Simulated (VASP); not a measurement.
# InBiO (I4/mmm) in VASP: a series of runs, part 2 of 2

VASP 6.6.1.

### 3 Relaxation of cell and atoms, PBE

INCAR

```
SYSTEM = InBiO
  ALGO = Normal
  EDIFF = 1E-7
  EDIFFG = -0.04
  ENCUT = 600
  GGA = PE
  IBRION = 2
  ISIF = 3
  ISMEAR = 0
  LASPH = .TRUE.
  LCHARG = .FALSE.
  LREAL = .FALSE.
  LWAVE = .FALSE.
  NELM = 80
  NSW = 90
  PREC = Accurate
  SIGMA = 0.1
```

KPOINTS

```
k-points
0
G
  4 4 4
  0 0 0
```

POSCAR

```
InBiO
1.0
   -2.9266131700      2.9266131700      3.7400731300
    2.9266131700     -2.9266131700      3.7400731300
    2.9266131700      2.9266131700     -3.7400731300
In Bi O
2 2 2
Direct
    0.7923555700      0.7923555700      0.0000000000
    0.2076444300      0.2076444300      0.0000000000
    0.5000000000      0.0000000000      0.5000000000
    0.0000000000      0.5000000000      0.5000000000
    0.7500000000      0.2500000000      0.5000000000
    0.2500000000      0.7500000000      0.5000000000
```

Potentials or basis: VASP PAW PBE potentials, release 64 (In_d, Bi_d, O).

Command:

```
$ cat potpaw_PBE.64/In_d/POTCAR potpaw_PBE.64/Bi_d/POTCAR potpaw_PBE.64/O/POTCAR > POTCAR
$ mpirun -np 1 vasp_std > vasp.out
```

OUTCAR:

```text
SYSTEM = InBiO
   EDIFF = 1E-7
   EDIFFG = -0.04
   ENCUT = 600
   GGA = PE
   IBRION = 2
   ISIF = 3
   ISMEAR = 0
   LASPH = .TRUE.
   LREAL = .FALSE.
   NELM = 80
   NSW = 90
   PREC = Accurate

 ion  position               nearest neighbor table
   1  0.792  0.792  0.000-   5 2.94   6 2.94   5 2.94   6 2.94   2 3.11   3 3.31   4 3.31   4 3.31
                             3 3.31   3 3.65   3 3.65   4 3.65   4 3.65
   2  0.208  0.208  0.000-   5 2.94   6 2.94   5 2.94   6 2.94   1 3.11   3 3.31   4 3.31   4 3.31
                             3 3.31   4 3.65   3 3.65   3 3.65   4 3.65
   3  0.500  0.000  0.500-   5 1.87   6 1.87   1 3.31   2 3.31   2 3.31   1 3.31   1 3.65   1 3.65
                             2 3.65   2 3.65   4 3.74   4 3.74
   4  0.000  0.500  0.500-   5 1.87   6 1.87   1 3.31   2 3.31   2 3.31   1 3.31   1 3.65   1 3.65
                             2 3.65   2 3.65   3 3.74   3 3.74
   5  0.750  0.250  0.500-   3 1.87   4 1.87   1 2.94   2 2.94   1 2.94   2 2.94
   6  0.250  0.750  0.500-   3 1.87   4 1.87   1 2.94   2 2.94   1 2.94   2 2.94

  LATTYP: Found a body centered tetragonal cell.
 ALAT       =     5.8532263400
 C/A-ratio  =     1.2779526752

  Lattice vectors:

 A1 = (  -2.9266131700,   2.9266131700,   3.7400731300)
 A2 = (   2.9266131700,  -2.9266131700,   3.7400731300)
 A3 = (   2.9266131700,   2.9266131700,  -3.7400731300)

Analysis of symmetry for initial positions (statically):
=====================================================================
 Subroutine PRICEL returns:
 Original cell was already a primitive cell.

 Routine SETGRP: Setting up the symmetry group for a
 body centered tetragonal supercell.

 Subroutine GETGRP returns: Found 16 space group operations
 (whereof 16 operations were pure point group operations)
 out of a pool of 16 trial point group operations.

The static configuration has the point symmetry D_4h.

Analysis of symmetry for dynamics (positions and initial velocities):
=====================================================================
 Subroutine PRICEL returns:
 Original cell was already a primitive cell.

 Routine SETGRP: Setting up the symmetry group for a
 body centered tetragonal supercell.

 Subroutine GETGRP returns: Found 16 space group operations
[... 116 lines left out ...]
   IALGO  =     38    algorithm
   IMIX   =      4    mixing-type and parameters
     AMIX     =   0.40;   BMIX     =  1.00
     AMIX_MAG =   1.60;   BMIX_MAG =  1.00
  volume/ion in A,a.u.               =      21.36       144.12
  Fermi-wavevector in a.u.,A,eV,Ry     =   1.325422  2.504685 23.901952  1.756744
  Thomas-Fermi vector in A             =   2.454884
   LORBIT       =      0    0 simple, 1 ext, 2 COOP (PROOUT), +10 PAW based schemes
   GGA     = PE    functional components
   LHFCALC =     F    Hartree Fock is set to
   AEXX    =    0.0000 exact exchange contribution
   IVDW    =     0    specifies the selected vdW correction
   LEPSILON=     F    determine dielectric tensor
   LRPA    =     F    only Hartree local field effects (RPA)
 conjugate gradient relaxation of ions
 non-spin polarized calculation
 Gauss-broadening in eV      SIGMA  =   0.10
  energy-cutoff  :      600.00
  volume of cell :      128.14
 maximum number of plane-waves:      4310
 NGX is ok and might be reduce to    48
   NGX = 23   NGY = 23   NGZ = 23

--------------------------------------- Ionic step        1  -------------------------------------------

 number of electron      68.0000000 magnetization

 Free energy of the ion-electron system (eV)
  ---------------------------------------------------
  ext. energy  EPLUGINS =         0.00000000
  ---------------------------------------------------
  free energy    TOTEN  =       -17.95243038 eV

  energy without entropy =      -17.93070097  energy(sigma->0) =      -17.94156567

------------------------ aborting loop because EDIFF is reached ----------------------------------------

  FORCE on cell =-STRESS in cart. coord.  units (eV):
  Direction    XX          YY          ZZ          XY          YZ          ZX
  --------------------------------------------------------------------------------------
  -------------------------------------------------------------------------------------
  Total        3.8326123      3.8326123     72.3565008      0.0000000     -0.0000000      0.0000000
  in kB       47.9219790     47.9219790    904.7267007      0.0000000     -0.0000000      0.0000000
  external PRESSURE =     333.5235529 kB  Pullay stress =       0.0000000 kB
[... 1236 lines left out ...]
     39       9.3378      0.00000
     40      10.5925      0.00000

[... ionic steps 4 to 21 ...]

--------------------------------------- Ionic step       22  -------------------------------------------

 number of electron      68.0000004 magnetization

------------------------ aborting loop because EDIFF is reached ----------------------------------------
[... 75 lines left out ...]
--------------------------------------- Ionic step       24  -------------------------------------------

 number of electron      68.0000002 magnetization

 Free energy of the ion-electron system (eV)
  ---------------------------------------------------
  ext. energy  EPLUGINS =         0.00000000
  ---------------------------------------------------
  free energy    TOTEN  =       -25.43622557 eV

  energy without entropy =      -25.42937649  energy(sigma->0) =      -25.43280103

 E-fermi :   7.2833     XC(G=0): -10.4763

 val. band max:        7.2543291760   @ k =  -0.2500   0.2500   0.0000
 cond. band min:       7.4496416307   @ k =   0.2500   0.2500   0.0000
 fundamental gap:      0.1953124547
 Fermi energy:         7.2832874247
[... 590 lines left out ...]
  FREE ENERGIE OF THE ION-ELECTRON SYSTEM (eV)
  ---------------------------------------------------
  free  energy   TOTEN  =       -25.4362255719 eV

  energy  without entropy=      -25.4293764923  energy(sigma->0) =      -25.43280103

 reached required accuracy - stopping structural energy minimisation
```

OSZICAR:

```text
N       E                     dE             d eps       ncg     rms          rms(c)
DAV:   1     0.904469006712E+03    0.90447E+03   -0.37515E+04  1040   0.248E+03
DAV:   2     0.129834659120E+03   -0.77463E+03   -0.75881E+03  1048   0.649E+02
DAV:   3    -0.127393476864E+02   -0.14257E+03   -0.13964E+03  1304   0.263E+02
[... 309 lines left out ...]
DAV:   5    -0.254362273244E+02    0.14238E-04   -0.71804E-04  1336   0.153E-01    0.488E-02
DAV:   6    -0.254362226684E+02    0.46561E-05   -0.11925E-04  1464   0.733E-02    0.178E-02
DAV:   7    -0.254362252763E+02   -0.26079E-05   -0.16922E-05  1288   0.290E-02    0.637E-03
DAV:   8    -0.254362256154E+02   -0.33915E-06   -0.12040E-06  1392   0.812E-03    0.146E-03
DAV:   9    -0.254362255719E+02    0.43540E-07   -0.19758E-07   832   0.303E-03
  24 F= -.25436226E+02 E0= -.25432801E+02  d E =-.124536E-01
```

CONTCAR:

```text
InBiO
   1.00000000000000
    -2.5232065782968798    2.5232065782968798    4.9948079105491727
     2.5232065782968798   -2.5232065782968798    4.9948079105491727
     2.5232065782968798    2.5232065782968798   -4.9948079105491727
  In              Bi              O
     2     2     2
Direct
     0.7507198603755654    0.7507198603755654    0.0000000000000000
     0.2492801396244343    0.2492801396244343    0.0000000000000000
     0.5000000000000000    0.0000000000000000    0.5000000000000000
     0.0000000000000000    0.5000000000000000    0.5000000000000000
     0.7500000000000000    0.2500000000000000    0.5000000000000000
     0.2500000000000000    0.7500000000000000    0.5000000000000000

  0.00000000E+00  0.00000000E+00  0.00000000E+00
  0.00000000E+00  0.00000000E+00  0.00000000E+00
  0.00000000E+00  0.00000000E+00  0.00000000E+00
  0.00000000E+00  0.00000000E+00  0.00000000E+00
  0.00000000E+00  0.00000000E+00  0.00000000E+00
  0.00000000E+00  0.00000000E+00  0.00000000E+00
```

Run time: 31 min. Hardware: 1 thread of Intel Xeon Platinum 8488C (Sapphire Rapids), shared host; peak memory 0.39 GiB.

Results:

- Free energy: -25.4362 eV
- Relaxed volume: 21.20 Å³/atom
- Relaxed cell: a = 6.139 Å, b = 6.139 Å, c = 6.139 Å, α = 131.46°, β = 131.46°, γ = 71.08°
- Space group after relaxing (to 0.1 Å): P4/mmm (No. 123)
- Energy gained by relaxing: 1247.3 meV/atom
- Ionic steps: 24
- Pressure after relaxing: 0.1 GPa
- Largest force after relaxing: 0.010 eV/Å
- Band gap on the k mesh: zero (bands 34 and 35 overlap by 1.18 eV)

Forces in eV/Å, atoms in the order of the input:
```
In   0.000  0.000 -0.010
In   0.000  0.000  0.010
Bi   0.000  0.000  0.000
Bi   0.000  0.000  0.000
O    0.000  0.000  0.000
O    0.000  0.000  0.000
```

The path:
```tsv
step	energy change (eV)	largest force (eV/Å)	pressure (GPa)	volume (Å³)
1	0.0000	0.4694	33.35	128.14
2	-1.8732	0.2193	-12.71	215.37
3	-6.2222	0.3603	-4.68	165.33
4	-6.2730	0.3699	-3.65	162.89
5	-6.2892	0.3802	-2.53	160.56
6	-6.2880	0.3770	-2.87	161.22
7	-6.5404	0.4364	-2.36	152.87
8	-7.1082	0.6009	2.40	128.81
9	-7.0327	0.6193	8.46	117.97
10	-7.1277	0.6149	3.91	125.40
11	-7.2509	0.5434	3.46	124.14
12	-7.3167	0.4051	3.70	121.80
13	-7.3735	0.3742	1.31	125.16
14	-7.3854	0.3529	-0.31	127.73
15	-7.3854	0.3539	-0.23	127.61
16	-7.3919	0.3454	-0.22	127.63
17	-7.4095	0.3188	-0.15	127.66
18	-7.4353	0.2631	0.02	127.72
19	-7.4450	0.1283	0.55	127.78
20	-7.4485	0.1801	0.34	127.77
21	-7.4588	0.1472	-0.05	128.24
22	-7.4713	0.0653	-1.01	129.53
23	-7.4822	0.0286	-0.29	128.00
24	-7.4838	0.0096	0.11	127.20
```

Final structure:
```xyz
6
Lattice="-2.5232 2.5232 4.9948 2.5232 -2.5232 4.9948 2.5232 2.5232 -4.9948" Properties=species:S:1:pos:R:3 pbc="T T T"
In    0.0000    0.0000    7.4994
In    0.0000    0.0000    2.4902
Bi    0.0000    2.5232    0.0000
Bi    2.5232    0.0000    0.0000
O     0.0000    2.5232    2.4974
O     2.5232    0.0000    2.4974
```

Caveat: spin-orbit coupling is left out, which moves the levels of the heavy elements.
